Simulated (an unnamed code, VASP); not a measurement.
# One calculation of CsCl, two programs

```
Cs Cl
1.0
     4.18917    0.00000    0.00000
     0.00000    4.18917    0.00000
     0.00000    0.00000    4.18917
Cs Cl
1 1
Direct
  0.00000 0.00000 0.00000
  0.50000 0.50000 0.50000
```

Alike in both runs: task single point; functional r2SCAN; k mesh 6 × 6 × 6; occupations gaussian, width 0.02 eV; no spin polarisation.

|  | VASP | unnamed code |
| --- | --- | --- |
| version | VASP 6.6.1 | unnamed code |
| potentials or method | VASP PAW PBE potentials, release 64 (Cs_sv, Cl), cutoff 550 eV | scalar-relativistic, plane waves, PAW |
| valence electrons in the cell | 16 | 16 |

```csv
,VASP,unnamed code,unnamed code less VASP
gap on the k mesh at the Fermi level (eV),5.82,5.84,+0.014
least direct gap on the mesh (eV),5.82,5.84,+0.014
pressure (GPa),-0.6,-0.6,-0.03
```

VASP's potentials were made for PBE, not for r2SCAN. With one functional, cell and mesh, what is left measures potentials, basis and numerics.

Neither program's run includes spin-orbit coupling.
